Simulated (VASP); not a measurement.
Set up this calculation in VASP 6.6.1, as the native input.

- Task: single point
- Functional: PBE
- Potentials or basis: VASP PAW PBE potentials, release 64 (Fe, O)
- Cutoff: 520 eV
- k mesh: 12 × 12 × 12
- Occupations: fermi-dirac, width 0.0612256 eV
- Spin: no spin polarisation
- Dipole correction: no
- Further INCAR settings: ALGO = Normal; EDIFF = 1e-06; NBANDS = 45

The structure of Fe2O3 lies in POSCAR:

```
Fe2O3
1.0
    4.5548086644      0.0000000000      0.0000000000
    0.0000000000      4.5548086644      0.0000000000
    0.0000000000      0.0000000000      4.5548086644
Fe O
4 6
Direct
    0.2500000000      0.2500000000      0.2500000000
    0.7500000000      0.7500000000      0.2500000000
    0.7500000000      0.2500000000      0.7500000000
    0.2500000000      0.7500000000      0.7500000000
    0.5000000000      0.0000000000      0.0000000000
    0.0000000000      0.5000000000      0.0000000000
    0.0000000000      0.0000000000      0.5000000000
    0.5000000000      0.5000000000      0.0000000000
    0.5000000000      0.0000000000      0.5000000000
    0.0000000000      0.5000000000      0.5000000000
```

One way to write it, as run:

INCAR

```
  ALGO = Normal
  EDIFF = 1E-6
  ENCUT = 520
  GGA = PE
  ISIF = 2
  ISMEAR = -1
  LASPH = True
  LCHARG = True
  LELF = True
  LREAL = False
  LVHAR = True
  LWAVE = False
  NBANDS = 45
  NELM = 100
  PREC = Accurate
  SIGMA = 0.06122561905347299
```

KPOINTS

```
k-points
0
Gamma
  12 12 12
```

Potentials or basis: VASP PAW PBE potentials, release 64 (Fe, O).

Command:

```console
$ cat potpaw_PBE.64/Fe/POTCAR potpaw_PBE.64/O/POTCAR > POTCAR
$ mpirun -np 1 vasp_std > vasp.out
```

Results of the run:

```yaml
Pressure: -7.4 GPa
Band_gap_on_the_k_mesh: zero (band 34 reaches 4.79 eV, above the bottom of band 35 at 4.47 eV)
```

Caveat: the run has no spin polarisation; semilocal functionals often make such compounds metallic where correlation or magnetic order opens a gap, which also shifts bond lengths.

Run time: 6.9 min on 1 thread of Oxide Virtual Turin-like Processor, on a shared host, peak memory 0.34 GiB.
